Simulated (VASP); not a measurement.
# TiS2 in VASP: single point with PBEsol+D4

Aim: the single point of TiS2 with PBEsol+D4.

Program: VASP 6.6.1. These are calculated values, not measurements. Logs are shortened: lines on timing, memory, paths and dates and some standing lists are left out, and cuts for length are marked.

**1. The cell of the first run**

The cell holds a slab with vacuum, 3 atoms: a = 3.250 Å, b = 3.250 Å, c = 24.420 Å, α = 90.00°, β = 90.00°, γ = 120.00°.

**2. Single point, PBEsol+D4**

Input file INCAR:

```
PREC     = Accurate       # precision mode
ENCUT    = 400            # plane-wave cutoff, eV
EDIFF    = 1E-6           # SCF threshold, eV
ISMEAR   = 0              # smearing method
SIGMA    = 0.04           # smearing width, eV
LREAL    = F              # projectors in reciprocal space
LASPH    = T              # aspherical terms in the spheres
NELM     = 120            # most SCF steps
ALGO     = Normal         # electronic algorithm
ISIF     = 2              # what is computed and relaxed
LWAVE    = F              # write WAVECAR
LCHARG   = T              # write CHGCAR
LDIPOL   = T            
IDIPOL   = 3            
DIPOL    = 0.5 0.5 0.629
GGA      = PS             # functional
IVDW     = 13             # dispersion correction
LELF     = T              # ELF
LVHAR    = T            
LVACPOTAV= T            
NBANDS   = 19             # bands
GGA_COMPAT= F            
NELMDL   = -8
```

Input file KPOINTS:

```
regular mesh
0
Gamma
  12 12 1
```

Input file POSCAR:

```
TiS2
1.0
    3.2499138010      0.0000000000      0.0000000000
   -1.6249569005      2.8145079118      0.0000000000
    0.0000000000      0.0000000000     24.4200000000
S Ti
2 1
Direct
    0.3333333333      0.6666666667      0.5691358711
    0.0000000000      0.0000000000      0.6890913165
    0.6666666667      0.3333333333      0.6291727336
```

Potentials or basis: VASP PAW PBE potentials, release 64 (S, Ti_sv).

On the command line:

```
$ cat potpaw_PBE.64/S/POTCAR potpaw_PBE.64/Ti_sv/POTCAR > POTCAR
$ mpirun -np 1 vasp_std > vasp.out
```

OUTCAR:

```text
PREC = Accurate
   ENCUT = 400
   EDIFF = 1E-6
   ISMEAR = 0
   LREAL = F
   LASPH = T
   NELM = 120
   ISIF = 2
   GGA = PS
   IVDW = 13
   NELMDL = -8

 ion  position               nearest neighbor table
   1  0.333  0.667  0.569-   3 2.38   3 2.38   3 2.38
   2  0.000  0.000  0.689-   3 2.38   3 2.38   3 2.38
   3  0.667  0.333  0.629-   2 2.38   2 2.38   2 2.38   1 2.38   1 2.38   1 2.38

  LATTYP: Found a hexagonal cell.
 ALAT       =     3.2499138010
 C/A-ratio  =     7.5140454471

  Lattice vectors:

 A1 = (   3.2499138010,   0.0000000000,   0.0000000000)
 A2 = (  -1.6249569005,   2.8145079118,   0.0000000000)
 A3 = (   0.0000000000,   0.0000000000,  24.4200000000)

Analysis of symmetry for initial positions (statically):
=====================================================================
 Subroutine PRICEL returns:
 Original cell was already a primitive cell.

 Routine SETGRP: Setting up the symmetry group for a
 hexagonal supercell.

 Subroutine GETGRP returns: Found  6 space group operations
 (whereof  6 operations were pure point group operations)
 out of a pool of 24 trial point group operations.

The static configuration has the point symmetry C_3v.

Analysis of symmetry for dynamics (positions and initial velocities):
=====================================================================
 Subroutine PRICEL returns:
 Original cell was already a primitive cell.

 Routine SETGRP: Setting up the symmetry group for a
 hexagonal supercell.

 Subroutine GETGRP returns: Found  6 space group operations
 (whereof  6 operations were pure point group operations)
 out of a pool of 24 trial point group operations.

The dynamic configuration has the point symmetry C_3v.

 Subroutine INISYM returns: Found  6 space group operations
 (whereof  6 operations are pure point group operations),
 and found     1 'primitive' translations

----------------------------------------------------------------------------------------

                                     Primitive cell

  volume of cell :     223.3675

  direct lattice vectors                    reciprocal lattice vectors
     3.249913801  0.000000000  0.000000000     0.307700469  0.177650948  0.000000000
    -1.624956900  2.814507912  0.000000000     0.000000000  0.355301897  0.000000000
     0.000000000  0.000000000 24.420000000     0.000000000  0.000000000  0.040950041

  length of vectors
     3.249913801  3.249913801 24.420000000     0.355301897  0.355301897  0.040950041

  position of ions in fractional coordinates (direct lattice)
     0.333333333  0.666666667  0.569135871
     0.000000000  0.000000000  0.689091316
     0.666666667  0.333333333  0.629172734

  ion indices of the primitive-cell ions
   primitive index   ion index
                 1           1
                 2           2
                 3           3

----------------------------------------------------------------------------------------

 KPOINTS: regular mesh

Automatic generation of k-mesh.
 Grid dimensions read from file:
 generate k-points for:   12   12    1

 Generating k-lattice:

  Cartesian coordinates                     Fractional coordinates (reciprocal lattice)
     0.025641706  0.014804246  0.000000000     0.083333333 -0.000000000  0.000000000
     0.000000000  0.029608491  0.000000000     0.000000000  0.083333333  0.000000000
     0.000000000  0.000000000  0.040950041     0.000000000  0.000000000  1.000000000

  Length of vectors
     0.029608491  0.029608491  0.040950041

  Shift w.r.t. Gamma in fractional coordinates (k-lattice)
     0.000000000  0.000000000  0.000000000

 Subroutine IBZKPT returns following result:
 ===========================================

 Found     19 irreducible k-points:

 Following reciprocal coordinates:
            Coordinates               Weight
  0.000000  0.000000  0.000000      1.000000
  0.083333  0.000000  0.000000      6.000000
  0.166667 -0.000000  0.000000      6.000000
  0.250000  0.000000  0.000000      6.000000
  0.333333 -0.000000  0.000000      6.000000
  0.416667  0.000000  0.000000      6.000000
[... 11 lines left out ...]
  0.333333  0.250000  0.000000     12.000000
  0.333333  0.333333  0.000000      2.000000
   k-points           NKPTS =     19   k-points in BZ     NKDIM =     19   number of bands    NBANDS=     19
   number of dos      NEDOS =    301   number of ions     NIONS =      3
   total plane-waves  NPLWV =  92160
   dimension x,y,z NGX =    24 NGY =   24 NGZ =  160
   dimension x,y,z NGXF=    48 NGYF=   48 NGZF=  320
   ions per type =               2   1
   NGX,Y,Z   is equivalent  to a cutoff of  12.28, 12.28, 10.89 a.u.
   NGXF,Y,Z  is equivalent  to a cutoff of  24.55, 24.55, 21.78 a.u.
 SYSTEM =  unknown system
   PREC   = accura    normal or accurate (medium, high low for compatibility)
   ISTART =      0    job   : 0-new  1-cont  2-samecut
   ICHARG =      2    charge: 1-file 2-atom 10-const
   ISPIN  =      1    spin polarized calculation?
   LNONCOLLINEAR =      F non collinear calculations
   LSORBIT =      F    spin-orbit coupling
   LASPH  =      T    aspherical Exc in radial PAW
   ENCUT  =  400.0 eV  29.40 Ry    5.42 a.u.   5.30  5.30 39.82*2*pi/ulx,y,z
   NELM   =    120;   NELMIN=  2; NELMDL= -8     # of ELM steps
   EDIFF  = 0.1E-05   stopping-criterion for ELM
   LREAL  =      F    real-space projection
   EDIFFG = 0.1E-04   stopping-criterion for IOM
   NSW    =      0    number of steps for IOM
   IBRION =     -1    ionic relax: 0-MD 1-quasi-New 2-CG
   NFREE  =      0    steps in history (QN), initial steepest desc. (CG)
   ISIF   =      2    stress and relaxation
   ISYM   =      2    0-nonsym 1-usesym 2-fastsym
   POTIM  = 0.5000    time-step for ionic-motion
   TEBEG  =    0.0;   TEEND  =   0.0 temperature during run
   PSTRESS=    0.0 pullay stress
   NELECT =      24.0000    total number of electrons
   NUPDOWN=      -1.0000    fix difference up-down
   EMIN   =  10.00;   EMAX   =-10.00  energy-range for DOS
   EFERMI =   0.00;   METHOD = LEGACY
   ISMEAR =     0;   SIGMA  =   0.04  broadening in eV -4-tet -1-fermi 0-gaus
   EFERMI_NEDOS =   21; number of points for ismear=-14 and -15
   IALGO  =     38    algorithm
   IMIX   =      4    mixing-type and parameters
     AMIX     =   0.40;   BMIX     =  1.00
     AMIX_MAG =   1.60;   BMIX_MAG =  1.00
  volume/ion in A,a.u.               =      74.46       502.45
  Fermi-wavevector in a.u.,A,eV,Ry     =   0.778285  1.470745  8.241421  0.605727
  Thomas-Fermi vector in A             =   1.881149
   LORBIT       =      0    0 simple, 1 ext, 2 COOP (PROOUT), +10 PAW based schemes
   GGA     = PS    functional components
   LHFCALC =     F    Hartree Fock is set to
   AEXX    =    0.0000 exact exchange contribution
   IVDW    =    13    specifies the selected vdW correction
   LEPSILON=     F    determine dielectric tensor
   LRPA    =     F    only Hartree local field effects (RPA)
 non-spin polarized calculation
 Gauss-broadening in eV      SIGMA  =   0.04
  energy-cutoff  :      400.00
  volume of cell :      223.37
 maximum number of plane-waves:      4085
 NGX is ok and might be reduce to    24
   NGX = 11   NGY = 11   NGZ = 79

 dipolmoment           0.000000      0.000000      0.000319 electrons x Angstroem

 number of electron      23.9999996 magnetization

 dipolmoment           0.000000      0.000000     -0.000369 electrons x Angstroem

 Free energy of the ion-electron system (eV)
  ---------------------------------------------------
  ext. energy  EPLUGINS =         0.00000000
  ---------------------------------------------------
  free energy    TOTEN  =       -21.00720819 eV

  energy without entropy =      -21.00530985  energy(sigma->0) =      -21.00625902

 E-fermi :  -2.9189     XC(G=0):  -2.9360

 val. band max:       -2.9215028121   @ k =   0.0833   0.0000   0.0000
 cond. band min:      -2.9058154147   @ k =   0.4167   0.0000   0.0000
 fundamental gap:      0.0156873974
 Fermi energy:        -2.9189436524

 k-point     1 :       0.0000    0.0000    0.0000
  band No.  band energies     occupation
      1     -59.9204      2.00000
      2     -36.2984      2.00000
      3     -36.2058      2.00000
      4     -36.2058      2.00000
      5     -16.7429      2.00000
      6     -15.5399      2.00000
[... 11 lines left out ...]
     18       2.4132      0.00000
     19       2.5542      0.00000

 k-point     2 :       0.0833    0.0000    0.0000
  band No.  band energies     occupation
      1     -59.9189      2.00000
      2     -36.2953      2.00000
      3     -36.2206      2.00000
      4     -36.2091      2.00000
      5     -16.6459      2.00000
      6     -15.4988      2.00000
[... 11 lines left out ...]
     18       2.5617      0.00000
     19       2.6935      0.00000

 k-point     3 :       0.1667   -0.0000    0.0000
  band No.  band energies     occupation
      1     -59.9147      2.00000
      2     -36.2869      2.00000
      3     -36.2610      2.00000
      4     -36.2181      2.00000
      5     -16.3672      2.00000
      6     -15.3824      2.00000
[... 11 lines left out ...]
     18       2.9593      0.00000
     19       3.0940      0.00000

 k-point     4 :       0.2500    0.0000    0.0000
  band No.  band energies     occupation
      1     -59.9087      2.00000
      2     -36.3160      2.00000
      3     -36.2750      2.00000
      4     -36.2305      2.00000
      5     -15.9486      2.00000
      6     -15.2111      2.00000
[... 297 lines left out ...]
     18       4.7754      0.00000
     19       4.9526      0.00000

 k-point    18 :       0.3333    0.2500    0.0000
  band No.  band energies     occupation
      1     -59.8946      2.00000
      2     -36.3837      2.00000
      3     -36.3203      2.00000
      4     -36.2479      2.00000
      5     -14.7543      2.00000
      6     -14.6736      2.00000
[... 11 lines left out ...]
     18       4.7966      0.00000
     19       5.0389      0.00000

 k-point    19 :       0.3333    0.3333    0.0000
  band No.  band energies     occupation
      1     -59.8937      2.00000
      2     -36.3565      2.00000
      3     -36.3564      2.00000
      4     -36.2464      2.00000
      5     -14.6620      2.00000
      6     -14.6533      2.00000
[... 11 lines left out ...]
     18       4.8014      0.00000
     19       5.5883      0.00000

------------------------ aborting loop because EDIFF is reached ----------------------------------------

  DFT-D4 for vdW energy calculation

  Edisp (eV):   -0.35575

  FORCE on cell =-STRESS in cart. coord.  units (eV):
  Direction    XX          YY          ZZ          XY          YZ          ZX
  --------------------------------------------------------------------------------------
  -------------------------------------------------------------------------------------
  Total       1.47155     1.47155    -0.02680     0.00000     0.00000     0.00000
  in kB      10.55518    10.55518    -0.19222     0.00000     0.00000     0.00000
  external pressure =        6.97 kB  Pullay stress =        0.00 kB

 VOLUME and BASIS-vectors are now :
 -----------------------------------------------------------------------------
  energy-cutoff  :      400.00
  volume of cell :      223.37
      direct lattice vectors                 reciprocal lattice vectors
     3.249913801  0.000000000  0.000000000     0.307700469  0.177650948  0.000000000
    -1.624956900  2.814507912  0.000000000     0.000000000  0.355301897  0.000000000
     0.000000000  0.000000000 24.420000000     0.000000000  0.000000000  0.040950041

 POSITION                                       TOTAL-FORCE (eV/Angst)
 -----------------------------------------------------------------------------------
     -0.00000      1.87634     13.89830         0.000000     -0.000000     -0.011133
      0.00000      0.00000     16.82761         0.000000      0.000000      0.035472
      1.62496      0.93817     15.36440        -0.000000      0.000000     -0.024339
 -----------------------------------------------------------------------------------
    total drift:                               -0.000000      0.000000     -0.000225

  FREE ENERGIE OF THE ION-ELECTRON SYSTEM (eV)
  ---------------------------------------------------
  free  energy   TOTEN  =       -21.3629584886 eV

  energy  without entropy=      -21.3610601444  energy(sigma->0) =      -21.36200932

 vacuum level on the upper side and lower side of the slab         2.814         2.822
```

It took 1.8 min on 1 thread of Intel Xeon 8481C, shared host; peak memory 0.3 GiB.

Results:

```
Free energy                : -21.3630 eV
Largest force              : 0.035 eV/Å
Band gap on the k mesh     : zero (bands 12 and 13 overlap by 0.57 eV)
Dispersion energy per atom : -0.119 eV
```

Forces on the atoms (eV/Å):
```
S    0.000  0.000 -0.011
S    0.000  0.000  0.035
Ti   0.000  0.000 -0.024
```

Caveat: the PAW data sets were made with another functional, which shifts forces and pressure a little.
